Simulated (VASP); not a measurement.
Wanted: the native input for a VASP 6.6.1 run.

* Task: relaxation of the atoms
* Functional: PBE
* Dispersion: D3(BJ)
* Potentials or basis: VASP PAW PBE potentials, release 64 (Ta_pv, O)
* Cutoff: 520 eV
* k mesh: 18 × 18 × 1
* Occupations: gaussian, width 0.1 eV
* Spin: no spin polarisation
* Dipole correction: yes
* Further INCAR settings: ALGO = Normal; EDIFF = 1e-07; NELMDL = -8; IBRION = 2; EDIFFG = -0.01; NSW = 60

The structure of TaO2 lies in POSCAR:

```
TaO2
1.0
    2.8476147398      0.0000000000      0.0000000000
   -1.4238073699      2.4661067049      0.0000000000
    0.0000000000      0.0000000000     32.0000000000
Ta O
1 2
Direct
    0.0000000000      0.0000000000      0.5000000000
    0.3333333333      0.6666666667      0.5369725506
    0.3333333333      0.6666666667      0.4630274494
```

This cell differs from its parent crystal: biaxial strain -0.040.

The input as run:

INCAR

```
PREC     = Accurate       # precision mode
ENCUT    = 520            # plane-wave cutoff, eV
EDIFF    = 1E-7           # SCF threshold, eV
ISMEAR   = 0              # smearing method
SIGMA    = 0.1            # smearing width, eV
LREAL    = F              # projectors in reciprocal space
LASPH    = T              # aspherical terms in the spheres
NELM     = 120            # most SCF steps
ALGO     = Normal         # electronic algorithm
ISIF     = 2              # what is computed and relaxed
LWAVE    = F              # write WAVECAR
LCHARG   = F              # write CHGCAR
LDIPOL   = T            
IDIPOL   = 3            
DIPOL    = 0.5 0.5 0.500
GGA      = PE             # functional
IVDW     = 12             # dispersion correction
IBRION   = 2              # ionic algorithm
NSW      = 60             # ionic steps
EDIFFG   = -0.01          # ionic threshold
GGA_COMPAT= F            
NELMIN   = 4            
NELMDL   = -8
```

KPOINTS

```
regular mesh
0
Gamma
  18 18 1
```

Potentials or basis: VASP PAW PBE potentials, release 64 (Ta_pv, O).

Command:

```sh
$ cat potpaw_PBE.64/Ta_pv/POTCAR potpaw_PBE.64/O/POTCAR > POTCAR
$ mpirun -np 1 vasp_std > vasp.out
```

It gave:

```json
{
 "Energy gained by relaxing": "15.6 meV/atom",
 "Ionic steps": "3",
 "Dispersion energy per atom": "-0.154 eV"
}
```

Caveat: the cell differs from its parent crystal (biaxial strain -0.040); an odd number of electrons without spin polarisation forces a metal; a magnetic or distorted state may lie lower.

It took 19 min on 1 thread of Intel Xeon 8259CL, with other jobs on the host, peak memory 0.48 GiB.
